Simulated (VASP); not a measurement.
# MgO (rocksalt type) (Fm-3m) in VASP: further runs, part 3 of 3

VASP 6.6.1. The steps go on from the part before.

## Step 4: Single point, PBE

Contents of INCAR:

```
PREC = Accurate
ENCUT = 520
EDIFF = 1E-6
ISMEAR = -1
SIGMA = 0.05
LREAL = False
LASPH = True
NELM = 60
ALGO = Normal
ISIF = 2
LWAVE = False
LCHARG = False
GGA = PE
NBANDS = 11
```

Contents of KPOINTS:

```
Automatic mesh
0
Gamma
  16 16 16
```

Contents of POSCAR:

```
MgO
1.0
    0.0000000000      2.1269184909      2.1269184909
    2.1269184909      0.0000000000      2.1269184909
    2.1269184909      2.1269184909      0.0000000000
Mg O
1 1
Direct
    0.0000000000      0.0000000000      0.0000000000
    0.5000000000      0.5000000000      0.5000000000
```

Potentials or basis: VASP PAW PBE potentials, release 64 (Mg, O).

Command:

```console
$ cat potpaw_PBE.64/Mg/POTCAR potpaw_PBE.64/O/POTCAR > POTCAR
$ mpirun -np 1 vasp_std > vasp.out
```

OUTCAR:

```text
PREC = Accurate
   ENCUT = 520
   EDIFF = 1E-6
   ISMEAR = -1
   LREAL = False
   LASPH = True
   NELM = 60
   ISIF = 2
   GGA = PE

 ion  position               nearest neighbor table
   1  0.000  0.000  0.000-   2 2.13   2 2.13   2 2.13   2 2.13   2 2.13   2 2.13
   2  0.500  0.500  0.500-   1 2.13   1 2.13   1 2.13   1 2.13   1 2.13   1 2.13

  LATTYP: Found a face centered cubic cell.
 ALAT       =     4.2538369818

  Lattice vectors:

 A1 = (   0.0000000000,   2.1269184909,   2.1269184909)
 A2 = (   2.1269184909,   0.0000000000,   2.1269184909)
 A3 = (   2.1269184909,   2.1269184909,   0.0000000000)

Analysis of symmetry for initial positions (statically):
=====================================================================
 Subroutine PRICEL returns:
 Original cell was already a primitive cell.

 Routine SETGRP: Setting up the symmetry group for a
 face centered cubic supercell.

 Subroutine GETGRP returns: Found 48 space group operations
 (whereof 48 operations were pure point group operations)
 out of a pool of 48 trial point group operations.

The static configuration has the point symmetry O_h .

Analysis of symmetry for dynamics (positions and initial velocities):
=====================================================================
 Subroutine PRICEL returns:
 Original cell was already a primitive cell.

 Routine SETGRP: Setting up the symmetry group for a
 face centered cubic supercell.

 Subroutine GETGRP returns: Found 48 space group operations
 (whereof 48 operations were pure point group operations)
 out of a pool of 48 trial point group operations.

The dynamic configuration has the point symmetry O_h .

 Subroutine INISYM returns: Found 48 space group operations
 (whereof 48 operations are pure point group operations),
 and found     1 'primitive' translations

----------------------------------------------------------------------------------------

                                     Primitive cell

  volume of cell :      19.2434

  direct lattice vectors                    reciprocal lattice vectors
     0.000000000  2.126918491  2.126918491    -0.235081881  0.235081881  0.235081881
     2.126918491  0.000000000  2.126918491     0.235081881 -0.235081881  0.235081881
     2.126918491  2.126918491  0.000000000     0.235081881  0.235081881 -0.235081881

  length of vectors
     3.007916976  3.007916976  3.007916976     0.407173762  0.407173762  0.407173762

  position of ions in fractional coordinates (direct lattice)
     0.000000000  0.000000000  0.000000000
     0.500000000  0.500000000  0.500000000

  ion indices of the primitive-cell ions
   primitive index   ion index
                 1           1
                 2           2

----------------------------------------------------------------------------------------

 KPOINTS: Automatic mesh

Automatic generation of k-mesh.
 Grid dimensions read from file:
 generate k-points for:   16   16   16

 Generating k-lattice:

  Cartesian coordinates                     Fractional coordinates (reciprocal lattice)
    -0.014692618  0.014692618  0.014692618     0.062500000  0.000000000  0.000000000
     0.014692618 -0.014692618  0.014692618     0.000000000  0.062500000  0.000000000
     0.014692618  0.014692618 -0.014692618     0.000000000  0.000000000  0.062500000

  Length of vectors
     0.025448360  0.025448360  0.025448360

  Shift w.r.t. Gamma in fractional coordinates (k-lattice)
     0.000000000  0.000000000  0.000000000

 Subroutine IBZKPT returns following result:
 ===========================================

 Found    145 irreducible k-points:

 Following reciprocal coordinates:
            Coordinates               Weight
  0.000000  0.000000  0.000000      1.000000
  0.062500  0.000000  0.000000      8.000000
  0.125000  0.000000  0.000000      8.000000
  0.187500  0.000000  0.000000      8.000000
  0.250000  0.000000  0.000000      8.000000
  0.312500  0.000000  0.000000      8.000000
[... 16 lines left out ...]
 -0.125000  0.062500  0.000000     24.000000
 -0.062500  0.062500  0.000000     12.000000
 [... further k-points ...]
   k-points           NKPTS =    145   k-points in BZ     NKDIM =    145   number of bands    NBANDS=     11
   number of dos      NEDOS =    301   number of ions     NIONS =      2
   total plane-waves  NPLWV =  13824
   dimension x,y,z NGX =    24 NGY =   24 NGZ =   24
   dimension x,y,z NGXF=    48 NGYF=   48 NGZF=   48
   ions per type =               1   1
   NGX,Y,Z   is equivalent  to a cutoff of  13.26, 13.26, 13.26 a.u.
   NGXF,Y,Z  is equivalent  to a cutoff of  26.53, 26.53, 26.53 a.u.
 SYSTEM =  unknown system
   PREC   = accura    normal or accurate (medium, high low for compatibility)
   ISTART =      0    job   : 0-new  1-cont  2-samecut
   ICHARG =      2    charge: 1-file 2-atom 10-const
   ISPIN  =      1    spin polarized calculation?
   LNONCOLLINEAR =      F non collinear calculations
   LSORBIT =      F    spin-orbit coupling
   LASPH  =      T    aspherical Exc in radial PAW
   ENCUT  =  520.0 eV  38.22 Ry    6.18 a.u.   5.59  5.59  5.59*2*pi/ulx,y,z
   NELM   =     60;   NELMIN=  2; NELMDL= -5     # of ELM steps
   EDIFF  = 0.1E-05   stopping-criterion for ELM
   LREAL  =      F    real-space projection
   EDIFFG = 0.1E-04   stopping-criterion for IOM
   NSW    =      0    number of steps for IOM
   IBRION =     -1    ionic relax: 0-MD 1-quasi-New 2-CG
   NFREE  =      0    steps in history (QN), initial steepest desc. (CG)
   ISIF   =      2    stress and relaxation
   ISYM   =      2    0-nonsym 1-usesym 2-fastsym
   POTIM  = 0.5000    time-step for ionic-motion
   TEBEG  =    0.0;   TEEND  =   0.0 temperature during run
   PSTRESS=    0.0 pullay stress
   NELECT =       8.0000    total number of electrons
   NUPDOWN=      -1.0000    fix difference up-down
   EMIN   =  10.00;   EMAX   =-10.00  energy-range for DOS
   EFERMI =   0.00;   METHOD = LEGACY
   ISMEAR =    -1;   SIGMA  =   0.05  broadening in eV -4-tet -1-fermi 0-gaus
   EFERMI_NEDOS =   21; number of points for ismear=-14 and -15
   IALGO  =     38    algorithm
   IMIX   =      4    mixing-type and parameters
     AMIX     =   0.40;   BMIX     =  1.00
     AMIX_MAG =   1.60;   BMIX_MAG =  1.00
  volume/ion in A,a.u.               =       9.62        64.93
  Fermi-wavevector in a.u.,A,eV,Ry     =   1.221830  2.308923 20.311697  1.492868
  Thomas-Fermi vector in A             =   2.356998
   LORBIT       =      0    0 simple, 1 ext, 2 COOP (PROOUT), +10 PAW based schemes
   GGA     = PE    functional components
   LHFCALC =     F    Hartree Fock is set to
   AEXX    =    0.0000 exact exchange contribution
   IVDW    =     0    specifies the selected vdW correction
   LEPSILON=     F    determine dielectric tensor
   LRPA    =     F    only Hartree local field effects (RPA)
 non-spin polarized calculation
  energy-cutoff  :      520.00
  volume of cell :       19.24
 maximum number of plane-waves:       534
   NGX = 11   NGY = 11   NGZ = 11

 number of electron       8.0000004 magnetization

 Free energy of the ion-electron system (eV)
  ---------------------------------------------------
  ext. energy  EPLUGINS =         0.00000000
  ---------------------------------------------------
  free energy    TOTEN  =       -11.91169095 eV

  energy without entropy =      -11.91169095  energy(sigma->0) =      -11.91169095

 E-fermi :   4.0312     XC(G=0): -10.9392

 val. band max:        2.9683500150   @ k =   0.0000   0.0000   0.0000
 cond. band min:       7.4119511286   @ k =   0.0000   0.0000   0.0000
 fundamental gap:      4.4436011136
 Fermi energy:         4.0311558594

 k-point     1 :       0.0000    0.0000    0.0000
  band No.  band energies     occupation
      1     -14.1460      2.00000
      2       2.9683      2.00000
      3       2.9684      2.00000
      4       2.9684      2.00000
      5       7.4120      0.00000
      6      18.5999      0.00000
      7      18.5999      0.00000
      8      18.5999      0.00000
      9      22.4394      0.00000
     10      24.1796      0.00000
     11      24.1796      0.00000
[... 309 lines left out ...]
 k-point    24 :      -0.0625    0.0625    0.0000
  band No.  band energies     occupation
      1     -14.0416      2.00000
      2       2.3285      2.00000
      3       2.8450      2.00000
      4       2.9249      2.00000
      5       8.0730      0.00000
      6      17.3153      0.00000
      7      18.8095      0.00000
      8      18.8566      0.00000
      9      22.9745      0.00000
     10      23.7830      0.00000
     11      24.1575      0.00000

 [... further k-points ...]
[... 5 lines left out ...]
  --------------------------------------------------------------------------------------
  -------------------------------------------------------------------------------------
  Total       -0.0902834     -0.0902834     -0.0902834     -0.0000000     -0.0000000      0.0000000
  in kB       -7.5168523     -7.5168523     -7.5168523     -0.0000000     -0.0000000      0.0000000
  external PRESSURE =      -7.5168523 kB  Pullay stress =       0.0000000 kB

 VOLUME and BASIS-vectors are now :
 -----------------------------------------------------------------------------
  energy-cutoff  :      520.00
  volume of cell :       19.24
      direct lattice vectors                 reciprocal lattice vectors
     0.000000000  2.126918491  2.126918491    -0.235081881  0.235081881  0.235081881
     2.126918491  0.000000000  2.126918491     0.235081881 -0.235081881  0.235081881
     2.126918491  2.126918491  0.000000000     0.235081881  0.235081881 -0.235081881

 POSITION                                       TOTAL-FORCE (eV/Angst)
 -----------------------------------------------------------------------------------
      0.00000      0.00000      0.00000         0.000000      0.000000      0.000000
      2.12692      2.12692      2.12692        -0.000000     -0.000000     -0.000000
 -----------------------------------------------------------------------------------
    total drift:                               -0.000000     -0.000000      0.000000

  FREE ENERGIE OF THE ION-ELECTRON SYSTEM (eV)
  ---------------------------------------------------
  free  energy   TOTEN  =       -11.9116909504 eV

  energy  without entropy=      -11.9116909504  energy(sigma->0) =      -11.91169095
```

stdout:

```text
POSCAR found type information on POSCAR MgO
 POSCAR found :  2 types and       2 ions
 scaLAPACK will be used
 LDA part: xc-table for (Slater+PW92), standard interpolation
 POSCAR, INCAR and KPOINTS ok, starting setup
 FFT: planning ... GRIDC
 FFT: planning ... GRID_SOFT
 FFT: planning ... GRID
 WAVECAR not read
 entering main loop
```

It took 11 s on 1 thread of Intel Xeon 6975P-C (Granite Rapids), shared host; peak memory 0.16 GiB.

Results:

```
Free energy            : -11.9117 eV
Pressure               : -0.8 GPa
Band gap on the k mesh : 4.44 eV, direct
```

## Step 5: Relaxation of cell and atoms, PBE

This run uses another cell than the first one, of 11.12 Å³/atom, 1.156 times its volume.

Contents of INCAR:

```
SYSTEM = MgO
PREC = Accurate
ENCUT = 600
EDIFF = 1E-6
ISMEAR = -1
SIGMA = 0.05
LREAL = .FALSE.
LASPH = .TRUE.
NELM = 60
ALGO = Normal
ISIF = 3
LWAVE = .FALSE.
LCHARG = .FALSE.
GGA = PE
IBRION = 2
NSW = 100
EDIFFG = -0.005
```

Contents of KPOINTS:

```
Automatic mesh
0
G
  16 16 16
  0 0 0
```

Contents of POSCAR:

```
MgO
1.0
    0.0000000000      2.2322827293      2.2322827293
    2.2322827293      0.0000000000      2.2322827293
    2.2322827293      2.2322827293      0.0000000000
Mg O
1 1
Direct
    0.0000000000      0.0000000000      0.0000000000
    0.5000000000      0.5000000000      0.5000000000
```

Command:

```console
$ cat potpaw_PBE.64/Mg/POTCAR potpaw_PBE.64/O/POTCAR > POTCAR
$ mpirun -np 1 vasp_std > vasp.out
```

Run time: 38 s. Hardware: 1 thread of Intel Xeon 6975P-C (Granite Rapids), shared host; peak memory 0.19 GiB.

The run converged. Its results:

```yaml
Free_energy: -11.9225 eV
Relaxed_volume: 9.55 Å³/atom
Relaxed_cell: a = 3.001 Å, b = 3.001 Å, c = 3.001 Å, α = 60.00°, β = 60.00°, γ = 60.00°
Space_group_after_relaxing_to_0.05_Å: Fm-3m (No. 225)
Energy_gained_by_relaxing: 94.5 meV/atom
Ionic_steps: 3
Pressure_after_relaxing: 0.1 GPa
Band_gap_on_the_k_mesh: 4.52 eV, direct
```

Step by step:
| step | energy change (eV) | largest force (eV/Å) | pressure (GPa) | volume (Å³) |
| --- | --- | --- | --- | --- |
| 1 | 0.0000 | 0.0000 | -16.95 | 22.25 |
| 2 | -0.1840 | 0.0000 | 3.75 | 18.67 |
| 3 | -0.1890 | 0.0000 | 0.06 | 19.10 |

Final structure:
```
Mg O
1.0
     0.00000    2.12171    2.12171
     2.12171    0.00000    2.12171
     2.12171    2.12171    0.00000
Mg O
1 1
Direct
  0.00000 0.00000 0.00000
  0.50000 0.50000 0.50000
```

Levels at points of the mesh, in eV from the valence-band top:
| k point | band 1 | band 2 | band 3 | band 4 | band 5 | band 6 | band 7 | band 8 |
| --- | --- | --- | --- | --- | --- | --- | --- | --- |
| (0.00, 0.00, 0.00) | -17.15 | 0.00 | 0.00 | 0.00 | 4.52 | 15.68 | 15.68 | 15.68 |
| (0.50, 0.00, 0.00) | -15.92 | -4.52 | -0.63 | -0.63 | 7.76 | 12.35 | 16.09 | 16.09 |
| (0.50, 0.50, 0.00) | -15.67 | -3.99 | -1.32 | -1.32 | 9.10 | 9.73 | 12.86 | 18.64 |

A k mesh can miss the band edges. Expect the measured gap to be larger: semilocal functionals such as PBE lack the derivative discontinuity.

## Step 6: Single point, PBE (volume scaled by 0.9405)

Contents of INCAR:

```
PREC = Accurate
ENCUT = 520
EDIFF = 1E-6
ISMEAR = -1
SIGMA = 0.05
LREAL = F
LASPH = T
NELM = 80
ALGO = Normal
ISIF = 2
LWAVE = F
LCHARG = F
GGA = PE
NBANDS = 11
```

Contents of KPOINTS:

```
Automatic mesh
0
Gamma
  16 16 16
```

Contents of POSCAR:

```
MgO
1.0
    0.0000000000      2.0838691604      2.0838691604
    2.0838691604      0.0000000000      2.0838691604
    2.0838691604      2.0838691604      0.0000000000
Mg O
1 1
Direct
    0.0000000000      0.0000000000      0.0000000000
    0.5000000000      0.5000000000      0.5000000000
```

Potentials or basis: VASP PAW PBE potentials, release 64 (Mg, O).

Command:

```console
$ cat potpaw_PBE.64/Mg/POTCAR potpaw_PBE.64/O/POTCAR > POTCAR
$ mpirun -np 1 vasp_std > vasp.out
```

Run time: 17 s. Hardware: 1 thread of Intel Xeon 6975P-C, shared host; peak memory 0.16 GiB.

It converged, with:

* Free energy: -11.8803 eV
* Pressure: 9.7 GPa
* Band gap on the k mesh: 5.04 eV, direct

Levels at points of the mesh, in eV from the valence-band top:
```csv
k point,band 1,band 2,band 3,band 4,band 5,band 6,band 7,band 8
"(0.00, 0.00, 0.00)",-17.43,0.00,0.00,0.00,5.04,15.98,15.98,15.98
"(0.50, 0.00, 0.00)",-16.06,-4.76,-0.69,-0.69,8.10,12.97,16.64,16.64
"(0.50, 0.50, 0.00)",-15.79,-4.22,-1.39,-1.39,9.16,10.32,13.44,19.46
```

Caveat: the cell differs from its parent crystal (volume scaled by 0.9405).

## Step 7: Summary

```csv
task,level,potentials or basis,cell,cutoff (eV),gap on the mesh (eV),pressure (GPa)
single point,PBE,"VASP PAW PBE potentials, release 64 (Mg, O)","a = 3.008 Å, angles 60.0°, 2 atoms",520,4.44,-0.8
single point,LDA,"VASP PAW LDA potentials, release 64 (Mg, O)","a = 3.008 Å, angles 60.0°, 2 atoms",520,4.37,-11.8
relaxation of cell and atoms,PBE,"VASP PAW PBE potentials, release 64 (Mg, O)","relaxed from a = 3.157 Å, angles 60.0°, 2 atoms",600,4.52,0.1
single point,PBE,"VASP PAW PBE potentials, release 64 (Mg, O)","a = 2.947 Å, angles 60.0°, 2 atoms",520,5.04,9.7
```

Alike in all rows: no spin polarisation; k mesh 16 × 16 × 16; smearing fermi-dirac 0.05 eV.

Absolute energies hang on the potentials; compare differences alone.
